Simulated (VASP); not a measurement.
# KCl (Pm-3m) in VASP: further runs

KCl is run at these levels: PBEsol; tasks: single point.

All numbers are computed with VASP 6.6.1; they aren't measurements. Logs are shortened: lines on timing, memory, paths and dates and some standing lists are left out, and cuts for length are marked.

## Step 1: The cell of the first run

The structure is cubic, space group Pm-3m (No. 221). The conventional cell has a = 3.149 Å, b = 3.149 Å, c = 3.149 Å, α = 90.00°, β = 90.00°, γ = 90.00°. K (site symmetry m-3m) has 8 Cl at 2.73 Å and 6 K at 3.15 Å within 3.6 Å. Cl (site symmetry m-3m) has 8 K at 2.73 Å and 6 Cl at 3.15 Å within 3.6 Å.

## Step 2: Single point, PBEsol

INCAR reads:

```
PREC = Accurate
ENCUT = 500
EDIFF = 1E-6
ISMEAR = 0
SIGMA = 0.1
LREAL = F
LASPH = T
NELM = 120
ALGO = Normal
ISIF = 2
LWAVE = F
LCHARG = F
GGA = PS
NBANDS = 15
GGA_COMPAT = F
```

KPOINTS reads:

```
regular mesh
0
Gamma
  6 6 6
```

POSCAR reads:

```
KCl
1.0
    3.1491566706      0.0000000000      0.0000000000
    0.0000000000      3.1491566706      0.0000000000
    0.0000000000      0.0000000000      3.1491566706
K Cl
1 1
Direct
    0.0000000000      0.0000000000      0.0000000000
    0.5000000000      0.5000000000      0.5000000000
```

Potentials or basis: VASP PAW PBE potentials, release 64 (K_sv, Cl).

On the command line:

```console
$ cat potpaw_PBE.64/K_sv/POTCAR potpaw_PBE.64/Cl/POTCAR > POTCAR
$ mpirun -np 1 vasp_std > vasp.out
```

OUTCAR:

```text
PREC = Accurate
   ENCUT = 500
   EDIFF = 1E-6
   ISMEAR = 0
   LREAL = F
   LASPH = T
   NELM = 120
   ISIF = 2
   GGA = PS

 ion  position               nearest neighbor table
   1  0.000  0.000  0.000-   2 2.73   2 2.73   2 2.73   2 2.73   2 2.73   2 2.73   2 2.73   2 2.73

   2  0.500  0.500  0.500-   1 2.73   1 2.73   1 2.73   1 2.73   1 2.73   1 2.73   1 2.73   1 2.73

  LATTYP: Found a simple cubic cell.
 ALAT       =     3.1491566706

  Lattice vectors:

 A1 = (   3.1491566706,   0.0000000000,   0.0000000000)
 A2 = (   0.0000000000,   3.1491566706,   0.0000000000)
 A3 = (   0.0000000000,   0.0000000000,   3.1491566706)

Analysis of symmetry for initial positions (statically):
=====================================================================
 Subroutine PRICEL returns:
 Original cell was already a primitive cell.

 Routine SETGRP: Setting up the symmetry group for a
 simple cubic supercell.

 Subroutine GETGRP returns: Found 48 space group operations
 (whereof 48 operations were pure point group operations)
 out of a pool of 48 trial point group operations.

The static configuration has the point symmetry O_h .

Analysis of symmetry for dynamics (positions and initial velocities):
=====================================================================
 Subroutine PRICEL returns:
 Original cell was already a primitive cell.

 Routine SETGRP: Setting up the symmetry group for a
 simple cubic supercell.

 Subroutine GETGRP returns: Found 48 space group operations
 (whereof 48 operations were pure point group operations)
 out of a pool of 48 trial point group operations.

The dynamic configuration has the point symmetry O_h .

 Subroutine INISYM returns: Found 48 space group operations
 (whereof 48 operations are pure point group operations),
 and found     1 'primitive' translations

----------------------------------------------------------------------------------------

                                     Primitive cell

  volume of cell :      31.2308

  direct lattice vectors                    reciprocal lattice vectors
     3.149156671  0.000000000  0.000000000     0.317545332  0.000000000  0.000000000
     0.000000000  3.149156671  0.000000000     0.000000000  0.317545332  0.000000000
     0.000000000  0.000000000  3.149156671     0.000000000  0.000000000  0.317545332

  length of vectors
     3.149156671  3.149156671  3.149156671     0.317545332  0.317545332  0.317545332

  position of ions in fractional coordinates (direct lattice)
     0.000000000  0.000000000  0.000000000
     0.500000000  0.500000000  0.500000000

  ion indices of the primitive-cell ions
   primitive index   ion index
                 1           1
                 2           2

----------------------------------------------------------------------------------------

 KPOINTS: regular mesh

Automatic generation of k-mesh.
 Grid dimensions read from file:
 generate k-points for:    6    6    6

 Generating k-lattice:

  Cartesian coordinates                     Fractional coordinates (reciprocal lattice)
     0.052924222  0.000000000  0.000000000     0.166666667  0.000000000  0.000000000
     0.000000000  0.052924222  0.000000000     0.000000000  0.166666667  0.000000000
     0.000000000  0.000000000  0.052924222     0.000000000  0.000000000  0.166666667

  Length of vectors
     0.052924222  0.052924222  0.052924222

  Shift w.r.t. Gamma in fractional coordinates (k-lattice)
     0.000000000  0.000000000  0.000000000

 Subroutine IBZKPT returns following result:
 ===========================================

 Found     20 irreducible k-points:

 Following reciprocal coordinates:
            Coordinates               Weight
  0.000000  0.000000  0.000000      1.000000
  0.166667  0.000000  0.000000      6.000000
  0.333333  0.000000  0.000000      6.000000
  0.500000  0.000000  0.000000      3.000000
  0.166667  0.166667  0.000000     12.000000
  0.333333  0.166667  0.000000     24.000000
[... 12 lines left out ...]
  0.500000  0.500000  0.333333      6.000000
  0.500000  0.500000  0.500000      1.000000
   k-points           NKPTS =     20   k-points in BZ     NKDIM =     20   number of bands    NBANDS=     15
   number of dos      NEDOS =    301   number of ions     NIONS =      2
   total plane-waves  NPLWV =  13824
   dimension x,y,z NGX =    24 NGY =   24 NGZ =   24
   dimension x,y,z NGXF=    48 NGYF=   48 NGZF=   48
   ions per type =               1   1
   NGX,Y,Z   is equivalent  to a cutoff of  12.67, 12.67, 12.67 a.u.
   NGXF,Y,Z  is equivalent  to a cutoff of  25.34, 25.34, 25.34 a.u.
 SYSTEM =  unknown system
   PREC   = accura    normal or accurate (medium, high low for compatibility)
   ISTART =      0    job   : 0-new  1-cont  2-samecut
   ICHARG =      2    charge: 1-file 2-atom 10-const
   ISPIN  =      1    spin polarized calculation?
   LNONCOLLINEAR =      F non collinear calculations
   LSORBIT =      F    spin-orbit coupling
   LASPH  =      T    aspherical Exc in radial PAW
   ENCUT  =  500.0 eV  36.75 Ry    6.06 a.u.   5.74  5.74  5.74*2*pi/ulx,y,z
   NELM   =    120;   NELMIN=  2; NELMDL= -5     # of ELM steps
   EDIFF  = 0.1E-05   stopping-criterion for ELM
   LREAL  =      F    real-space projection
   EDIFFG = 0.1E-04   stopping-criterion for IOM
   NSW    =      0    number of steps for IOM
   IBRION =     -1    ionic relax: 0-MD 1-quasi-New 2-CG
   NFREE  =      0    steps in history (QN), initial steepest desc. (CG)
   ISIF   =      2    stress and relaxation
   ISYM   =      2    0-nonsym 1-usesym 2-fastsym
   POTIM  = 0.5000    time-step for ionic-motion
   TEBEG  =    0.0;   TEEND  =   0.0 temperature during run
   PSTRESS=    0.0 pullay stress
   NELECT =      16.0000    total number of electrons
   NUPDOWN=      -1.0000    fix difference up-down
   EMIN   =  10.00;   EMAX   =-10.00  energy-range for DOS
   EFERMI =   0.00;   METHOD = LEGACY
   ISMEAR =     0;   SIGMA  =   0.10  broadening in eV -4-tet -1-fermi 0-gaus
   EFERMI_NEDOS =   21; number of points for ismear=-14 and -15
   IALGO  =     38    algorithm
   IMIX   =      4    mixing-type and parameters
     AMIX     =   0.40;   BMIX     =  1.00
     AMIX_MAG =   1.60;   BMIX_MAG =  1.00
  volume/ion in A,a.u.               =      15.62       105.38
  Fermi-wavevector in a.u.,A,eV,Ry     =   1.309948  2.475442 23.347087  1.715962
  Thomas-Fermi vector in A             =   2.440511
   LORBIT       =      0    0 simple, 1 ext, 2 COOP (PROOUT), +10 PAW based schemes
   GGA     = PS    functional components
   LHFCALC =     F    Hartree Fock is set to
   AEXX    =    0.0000 exact exchange contribution
   IVDW    =     0    specifies the selected vdW correction
   LEPSILON=     F    determine dielectric tensor
   LRPA    =     F    only Hartree local field effects (RPA)
 non-spin polarized calculation
 Gauss-broadening in eV      SIGMA  =   0.10
  energy-cutoff  :      500.00
  volume of cell :       31.23
 maximum number of plane-waves:       840
 NGX is ok and might be reduce to    24

 number of electron      15.9999993 magnetization

 Free energy of the ion-electron system (eV)
  ---------------------------------------------------
  ext. energy  EPLUGINS =         0.00000000
  ---------------------------------------------------
  free energy    TOTEN  =        -5.28850579 eV

  energy without entropy =       -5.28850579  energy(sigma->0) =       -5.28850579

 E-fermi :   3.9578     XC(G=0): -11.2025

 val. band max:        3.4659074359   @ k =   0.5000   0.5000   0.0000
 cond. band min:       8.2756505080   @ k =   0.0000   0.0000   0.0000
 fundamental gap:      4.8097430720
 Fermi energy:         3.9577861522

 k-point     1 :       0.0000    0.0000    0.0000
  band No.  band energies     occupation
      1     -24.3079      2.00000
      2     -10.7874      2.00000
      3      -7.4085      2.00000
      4      -7.4085      2.00000
      5      -7.4085      2.00000
      6       3.2938      2.00000
      7       3.2938      2.00000
      8       3.2938      2.00000
      9       8.2757      0.00000
     10       8.2757      0.00000
     11      12.1677      0.00000
     12      15.1798      0.00000
     13      15.1798      0.00000
     14      15.1798      0.00000
     15      19.2413      0.00000

 k-point     2 :       0.1667    0.0000    0.0000
  band No.  band energies     occupation
      1     -24.2503      2.00000
      2     -11.0286      2.00000
      3      -7.3458      2.00000
      4      -7.3458      2.00000
      5      -7.2630      2.00000
      6       2.1093      2.00000
      7       3.1558      2.00000
      8       3.1558      2.00000
      9       8.6426      0.00000
     10       9.6340      0.00000
     11      13.1720      0.00000
     12      15.1558      0.00000
     13      15.1558      0.00000
     14      15.4443      0.00000
     15      17.4687      0.00000

 k-point     3 :       0.3333    0.0000    0.0000
  band No.  band energies     occupation
      1     -24.1313      2.00000
      2     -11.5168      2.00000
      3      -7.2159      2.00000
      4      -7.2159      2.00000
      5      -6.8564      2.00000
      6       0.3114      2.00000
      7       2.8682      2.00000
      8       2.8682      2.00000
      9       9.6915      0.00000
     10      12.4162      0.00000
     11      14.6647      0.00000
     12      14.8111      0.00000
     13      15.4579      0.00000
     14      15.4579      0.00000
     15      16.1095      0.00000
[... 271 lines left out ...]
 k-point    19 :       0.5000    0.5000    0.3333
  band No.  band energies     occupation
      1     -23.7646      2.00000
      2      -9.5018      2.00000
      3      -8.3492      2.00000
      4      -8.3492      2.00000
      5      -7.9208      2.00000
      6       0.2135      2.00000
      7       0.2135      2.00000
      8       0.5560      2.00000
      9      12.6320      0.00000
     10      13.4651      0.00000
     11      13.4651      0.00000
     12      15.2953      0.00000
     13      17.6530      0.00000
     14      17.6530      0.00000
     15      18.5932      0.00000

 k-point    20 :       0.5000    0.5000    0.5000
  band No.  band energies     occupation
      1     -23.7232      2.00000
      2      -9.3022      2.00000
      3      -8.2014      2.00000
      4      -8.2014      2.00000
      5      -8.2014      2.00000
      6      -0.1818      2.00000
      7      -0.1818      2.00000
      8      -0.1818      2.00000
      9      14.3434      0.00000
     10      14.3434      0.00000
     11      14.3434      0.00000
     12      16.3896      0.00000
     13      16.3896      0.00000
     14      16.3896      0.00000
     15      18.6563      0.00000

------------------------ aborting loop because EDIFF is reached ----------------------------------------

  FORCE on cell =-STRESS in cart. coord.  units (eV):
  Direction    XX          YY          ZZ          XY          YZ          ZX
  --------------------------------------------------------------------------------------
  -------------------------------------------------------------------------------------
  Total        7.8942018      7.8942018      7.8942018      0.0000000     -0.0000000     -0.0000000
  in kB      404.9822644    404.9822644    404.9822644      0.0000000     -0.0000000     -0.0000000
  external PRESSURE =     404.9822644 kB  Pullay stress =       0.0000000 kB

 VOLUME and BASIS-vectors are now :
 -----------------------------------------------------------------------------
  energy-cutoff  :      500.00
  volume of cell :       31.23
      direct lattice vectors                 reciprocal lattice vectors
     3.149156671  0.000000000  0.000000000     0.317545332  0.000000000  0.000000000
     0.000000000  3.149156671  0.000000000     0.000000000  0.317545332  0.000000000
     0.000000000  0.000000000  3.149156671     0.000000000  0.000000000  0.317545332

 POSITION                                       TOTAL-FORCE (eV/Angst)
 -----------------------------------------------------------------------------------
      0.00000      0.00000      0.00000         0.000000      0.000000      0.000000
      1.57458      1.57458      1.57458         0.000000      0.000000      0.000000
 -----------------------------------------------------------------------------------
    total drift:                                0.000000      0.000000     -0.000000

  FREE ENERGIE OF THE ION-ELECTRON SYSTEM (eV)
  ---------------------------------------------------
  free  energy   TOTEN  =        -5.2885057880 eV

  energy  without entropy=       -5.2885057880  energy(sigma->0) =       -5.28850579
```

Wall time 7 s (1 thread of AMD EPYC 7R13 (Zen 3), shared host); peak memory 0.11 GiB.

Results:

```yaml
Free_energy: -5.2885 eV
Pressure: 40.5 GPa
Band_gap_on_the_k_mesh: 4.81 eV (least direct gap 4.98 eV)
```

Caveat: the cell stands under pressure; the PAW data sets were made with another functional, which shifts forces and pressure a little. A k mesh can miss the band edges.

(Continued in part 2 of 2.)
